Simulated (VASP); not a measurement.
# Dy2H (P4/mmm) in VASP: relaxation of cell and atoms with PBE

Aim: the relaxation of cell and atoms of Dy2H with PBE.

All numbers are computed with VASP 6.6.1; they aren't measurements. Logs are shortened: lines on timing, memory, paths and dates and some standing lists are left out, and cuts for length are marked.

## Step 1: The cell of the first run

It takes space group P4/mmm (No. 123, tetragonal). The conventional cell has a = 3.017 Å, b = 3.017 Å, c = 5.764 Å, α = 90.00°, β = 90.00°, γ = 90.00°. Dy (site symmetry 4mm) has 4 H at 2.64 Å and 6 Dy at 2.65 to 3.11 Å within 3.5 Å. Within 3.5 Å of H (site symmetry 4/mmm) lie 8 Dy at 2.64 Å and 4 H at 3.02 Å.

The cell was generated, and may not be a known phase.

## Step 2: Relaxation of cell and atoms, PBE

INCAR reads:

```
PREC = Accurate
ENCUT = 500
EDIFF = 1E-7
ISMEAR = 0
SIGMA = 0.2
LREAL = False
LASPH = True
NELM = 200
ALGO = Normal
ISIF = 3
LWAVE = False
LCHARG = False
GGA = PE
IBRION = 2
NSW = 36
EDIFFG = -0.08
GGA_COMPAT = False
NELMIN = 4
LMAXMIX = 6
```

KPOINTS reads:

```
regular mesh
0
Gamma
  6 6 4
```

POSCAR reads:

```
Dy2H
1.0
    3.0171077900      0.0000000000      0.0000000000
    0.0000000000      3.0171077900      0.0000000000
    0.0000000000      0.0000000000      5.7644292100
Dy H
2 1
Direct
    0.5000000000      0.5000000000      0.2700000100
    0.5000000000      0.5000000000      0.7299999900
    0.0000000000      0.0000000000      0.0000000000
```

Potentials or basis: VASP PAW PBE potentials, release 64 (Dy_3, H), 4f in core.

Launch:

```bash
$ cat potpaw_PBE.64/Dy_3/POTCAR potpaw_PBE.64/H/POTCAR > POTCAR
$ mpirun -np 1 vasp_std > vasp.out
```

OUTCAR:

```text
PREC = Accurate
   ENCUT = 500
   EDIFF = 1E-7
   ISMEAR = 0
   LREAL = False
   LASPH = True
   NELM = 200
   ISIF = 3
   GGA = PE
   IBRION = 2
   NSW = 36
   EDIFFG = -0.08
   NELMIN = 4

 ion  position               nearest neighbor table
   1  0.500  0.500  0.270-   2 2.65   2 3.11
   2  0.500  0.500  0.730-   1 2.65   1 3.11
   3  0.000  0.000  0.000-

  LATTYP: Found a simple tetragonal cell.
 ALAT       =     3.0171077900
 C/A-ratio  =     1.9105811298

  Lattice vectors:

 A1 = (   3.0171077900,   0.0000000000,   0.0000000000)
 A2 = (   0.0000000000,   3.0171077900,   0.0000000000)
 A3 = (   0.0000000000,   0.0000000000,   5.7644292100)

Analysis of symmetry for initial positions (statically):
=====================================================================
 Subroutine PRICEL returns:
 Original cell was already a primitive cell.

 Routine SETGRP: Setting up the symmetry group for a
 simple tetragonal supercell.

 Subroutine GETGRP returns: Found 16 space group operations
 (whereof 16 operations were pure point group operations)
 out of a pool of 16 trial point group operations.

The static configuration has the point symmetry D_4h.

Analysis of symmetry for dynamics (positions and initial velocities):
=====================================================================
 Subroutine PRICEL returns:
 Original cell was already a primitive cell.

 Routine SETGRP: Setting up the symmetry group for a
 simple tetragonal supercell.

 Subroutine GETGRP returns: Found 16 space group operations
 (whereof 16 operations were pure point group operations)
 out of a pool of 16 trial point group operations.

The dynamic configuration has the point symmetry D_4h.

 Subroutine INISYM returns: Found 16 space group operations
 (whereof 16 operations are pure point group operations),
 and found     1 'primitive' translations

----------------------------------------------------------------------------------------

                                     Primitive cell

  volume of cell :      52.4732

  direct lattice vectors                    reciprocal lattice vectors
     3.017107790  0.000000000  0.000000000     0.331443246  0.000000000  0.000000000
     0.000000000  3.017107790  0.000000000     0.000000000  0.331443246  0.000000000
     0.000000000  0.000000000  5.764429210     0.000000000  0.000000000  0.173477714

  length of vectors
     3.017107790  3.017107790  5.764429210     0.331443246  0.331443246  0.173477714

  position of ions in fractional coordinates (direct lattice)
     0.500000000  0.500000000  0.270000010
     0.500000000  0.500000000  0.729999990
     0.000000000  0.000000000  0.000000000

  ion indices of the primitive-cell ions
   primitive index   ion index
                 1           1
                 2           2
                 3           3

----------------------------------------------------------------------------------------

 KPOINTS: regular mesh

Automatic generation of k-mesh.
 Grid dimensions read from file:
 generate k-points for:    6    6    4

 Generating k-lattice:

  Cartesian coordinates                     Fractional coordinates (reciprocal lattice)
     0.055240541  0.000000000  0.000000000     0.166666667  0.000000000  0.000000000
     0.000000000  0.055240541  0.000000000     0.000000000  0.166666667  0.000000000
     0.000000000  0.000000000  0.043369428     0.000000000  0.000000000  0.250000000

  Length of vectors
     0.055240541  0.055240541  0.043369428

  Shift w.r.t. Gamma in fractional coordinates (k-lattice)
     0.000000000  0.000000000  0.000000000

 Subroutine IBZKPT returns following result:
 ===========================================

 Found     30 irreducible k-points:

 Following reciprocal coordinates:
            Coordinates               Weight
  0.000000  0.000000  0.000000      1.000000
  0.166667  0.000000  0.000000      4.000000
  0.333333  0.000000  0.000000      4.000000
  0.500000  0.000000  0.000000      2.000000
  0.166667  0.166667  0.000000      4.000000
  0.333333  0.166667  0.000000      8.000000
[... 16 lines left out ...]
  0.333333  0.000000  0.500000      4.000000
  0.500000  0.000000  0.500000      2.000000
 [... further k-points ...]
   k-points           NKPTS =     30   k-points in BZ     NKDIM =     30   number of bands    NBANDS=     13
   number of dos      NEDOS =    301   number of ions     NIONS =      3
   total plane-waves  NPLWV =  24192
   dimension x,y,z NGX =    24 NGY =   24 NGZ =   42
   dimension x,y,z NGXF=    48 NGYF=   48 NGZF=   84
   ions per type =               2   1
   NGX,Y,Z   is equivalent  to a cutoff of  13.22, 13.22, 12.11 a.u.
   NGXF,Y,Z  is equivalent  to a cutoff of  26.45, 26.45, 24.23 a.u.
 SYSTEM =  unknown system
   PREC   = accura    normal or accurate (medium, high low for compatibility)
   ISTART =      0    job   : 0-new  1-cont  2-samecut
   ICHARG =      2    charge: 1-file 2-atom 10-const
   ISPIN  =      1    spin polarized calculation?
   LNONCOLLINEAR =      F non collinear calculations
   LSORBIT =      F    spin-orbit coupling
   LASPH  =      T    aspherical Exc in radial PAW
   ENCUT  =  500.0 eV  36.75 Ry    6.06 a.u.   5.50  5.50 10.51*2*pi/ulx,y,z
   NELM   =    200;   NELMIN=  4; NELMDL= -5     # of ELM steps
   EDIFF  = 0.1E-06   stopping-criterion for ELM
   LREAL  =      F    real-space projection
   EDIFFG = -.8E-01   stopping-criterion for IOM
   NSW    =     36    number of steps for IOM
   IBRION =      2    ionic relax: 0-MD 1-quasi-New 2-CG
   NFREE  =      1    steps in history (QN), initial steepest desc. (CG)
   ISIF   =      3    stress and relaxation
   ISYM   =      2    0-nonsym 1-usesym 2-fastsym
   POTIM  = 0.5000    time-step for ionic-motion
   TEBEG  =    0.0;   TEEND  =   0.0 temperature during run
   PSTRESS=    0.0 pullay stress
   NELECT =      19.0000    total number of electrons
   NUPDOWN=      -1.0000    fix difference up-down
   EMIN   =  10.00;   EMAX   =-10.00  energy-range for DOS
   EFERMI =   0.00;   METHOD = LEGACY
   ISMEAR =     0;   SIGMA  =   0.20  broadening in eV -4-tet -1-fermi 0-gaus
   EFERMI_NEDOS =   21; number of points for ismear=-14 and -15
   IALGO  =     38    algorithm
   IMIX   =      4    mixing-type and parameters
     AMIX     =   0.40;   BMIX     =  1.00
     AMIX_MAG =   1.60;   BMIX_MAG =  1.00
  volume/ion in A,a.u.               =      17.49       118.04
  Fermi-wavevector in a.u.,A,eV,Ry     =   1.166846  2.205018 18.524721  1.361529
  Thomas-Fermi vector in A             =   2.303353
   LORBIT       =      0    0 simple, 1 ext, 2 COOP (PROOUT), +10 PAW based schemes
   GGA     = PE    functional components
   LHFCALC =     F    Hartree Fock is set to
   AEXX    =    0.0000 exact exchange contribution
   IVDW    =     0    specifies the selected vdW correction
   LEPSILON=     F    determine dielectric tensor
   LRPA    =     F    only Hartree local field effects (RPA)
 conjugate gradient relaxation of ions
 non-spin polarized calculation
 Gauss-broadening in eV      SIGMA  =   0.20
  energy-cutoff  :      500.00
  volume of cell :       52.47
 maximum number of plane-waves:      1351
 NGX is ok and might be reduce to    24

--------------------------------------- Ionic step        1  -------------------------------------------

 number of electron      18.9999999 magnetization

 Free energy of the ion-electron system (eV)
  ---------------------------------------------------
  ext. energy  EPLUGINS =         0.00000000
  ---------------------------------------------------
  free energy    TOTEN  =       -10.51652488 eV

  energy without entropy =      -10.44039779  energy(sigma->0) =      -10.47846134

------------------------ aborting loop because EDIFF is reached ----------------------------------------

  FORCE on cell =-STRESS in cart. coord.  units (eV):
  Direction    XX          YY          ZZ          XY          YZ          ZX
  --------------------------------------------------------------------------------------
  -------------------------------------------------------------------------------------
  Total        2.8520793      2.8520793      5.8712504      0.0000000      0.0000000      0.0000000
  in kB       87.0831674     87.0831674    179.2681857      0.0000000      0.0000000      0.0000000
  external PRESSURE =     117.8115068 kB  Pullay stress =       0.0000000 kB

 VOLUME and BASIS-vectors are now :
 -----------------------------------------------------------------------------
  energy-cutoff  :      500.00
  volume of cell :       52.47
      direct lattice vectors                 reciprocal lattice vectors
     3.017107790  0.000000000  0.000000000     0.331443246  0.000000000  0.000000000
     0.000000000  3.017107790  0.000000000     0.000000000  0.331443246  0.000000000
     0.000000000  0.000000000  5.764429210     0.000000000  0.000000000  0.173477714
[... 935 lines left out ...]
 POSITION                                       TOTAL-FORCE (eV/Angst)
 -----------------------------------------------------------------------------------
      1.59529      1.59529      1.56875        -0.000000     -0.000000     -0.125449
      1.59529      1.59529      4.80117         0.000000      0.000000      0.125449
      0.00000      3.19058      6.36993         0.000000     -0.000000      0.000000
 -----------------------------------------------------------------------------------
    total drift:                                0.000000     -0.000000     -0.000000

  FREE ENERGIE OF THE ION-ELECTRON SYSTEM (eV)
  ---------------------------------------------------
  free  energy   TOTEN  =       -11.1965752996 eV

  energy  without entropy=      -11.1019937088  energy(sigma->0) =      -11.14928450

--------------------------------------- Ionic step        6  -------------------------------------------

 number of electron      18.9999995 magnetization

 Free energy of the ion-electron system (eV)
  ---------------------------------------------------
  ext. energy  EPLUGINS =         0.00000000
  ---------------------------------------------------
  free energy    TOTEN  =       -11.19884722 eV

  energy without entropy =      -11.10510609  energy(sigma->0) =      -11.15197665

 E-fermi :   3.2768     XC(G=0):  -9.9613

 val. band max:        3.2652538400   @ k =   0.5000   0.3333   0.5000
 cond. band min:       3.2772907258   @ k =   0.3333   0.1667   0.2500
 fundamental gap:      0.0120368858
 Fermi energy:         3.2768468628

 k-point     1 :       0.0000    0.0000    0.0000
  band No.  band energies     occupation
      1     -20.7487      2.00000
      2     -19.7874      2.00000
      3     -19.7874      2.00000
      4     -19.7127      2.00000
      5     -19.6894      2.00000
      6     -19.6894      2.00000
      7      -3.4519      2.00000
      8       1.0530      2.00000
      9       1.6939      2.00000
     10       2.4478      2.00000
     11       2.4946      2.00000
     12       3.3450      0.62969
     13       6.1411      0.00000
[... 390 lines left out ...]
 POSITION                                       TOTAL-FORCE (eV/Angst)
 -----------------------------------------------------------------------------------
      1.59732      1.59732      1.54636        -0.000000     -0.000000     -0.016437
      1.59732      1.59732      4.77559         0.000000      0.000000      0.016437
      0.00000      0.00000      0.00000         0.000000      0.000000      0.000000
 -----------------------------------------------------------------------------------
    total drift:                                0.000000     -0.000000      0.000000

  FREE ENERGIE OF THE ION-ELECTRON SYSTEM (eV)
  ---------------------------------------------------
  free  energy   TOTEN  =       -11.1988472188 eV

  energy  without entropy=      -11.1051060898  energy(sigma->0) =      -11.15197665

 reached required accuracy - stopping structural energy minimisation
```

Run time: 61 s. Hardware: 1 thread of Intel Xeon 8481C, shared host; peak memory 0.18 GiB.

Results:

* Free energy: -11.1988 eV
* Relaxed volume: 21.51 Å³/atom
* Relaxed cell: a = 3.195 Å, b = 3.195 Å, c = 6.322 Å, α = 90.00°, β = 90.00°, γ = 90.00°
* Space group after relaxing (to 0.1 Å): P4/mmm (No. 123)
* Energy gained by relaxing: 227.4 meV/atom
* Ionic steps: 6
* Pressure after relaxing: 0.2 GPa
* Largest force after relaxing: 0.016 eV/Å
* Band gap on the k mesh: zero (an odd number of electrons rules out a gap without spin polarisation)

Forces in eV/Å, atoms in the order of the input:
```
Dy   0.000  0.000 -0.016
Dy   0.000  0.000  0.016
H    0.000  0.000  0.000
```

The path:
| step | energy change (eV) | largest force (eV/Å) | pressure (GPa) | volume (Å³) |
| --- | --- | --- | --- | --- |
| 1 | 0.0000 | 2.1642 | 11.78 | 52.47 |
| 2 | -0.6535 | 0.4538 | 1.07 | 62.82 |
| 3 | -0.6716 | 0.2277 | -0.46 | 65.51 |
| 4 | -0.6715 | 0.2473 | -0.32 | 65.23 |
| 5 | -0.6801 | 0.1254 | -0.07 | 64.84 |
| 6 | -0.6823 | 0.0164 | 0.16 | 64.52 |

Final structure:
```cif
data_structure
_symmetry_space_group_name_H-M 'P 1'
_symmetry_Int_Tables_number 1
_cell_length_a 3.1946
_cell_length_b 3.1946
_cell_length_c 6.3220
_cell_angle_alpha 90.000
_cell_angle_beta 90.000
_cell_angle_gamma 90.000
_cell_volume 64.52
loop_
_atom_site_label
_atom_site_type_symbol
_atom_site_fract_x
_atom_site_fract_y
_atom_site_fract_z
_atom_site_occupancy
Dy1 Dy 0.50000 0.50000 0.24460 1
Dy2 Dy 0.50000 0.50000 0.75540 1
H1 H 0.00000 0.00000 0.00000 1
```

Caveat: the volume moved by over 15 % at a fixed basis, so the end points are rough; spin-orbit coupling is left out, which moves the levels of the heavy elements; the 4f electrons are frozen in the core, so they carry no moment and show no levels.
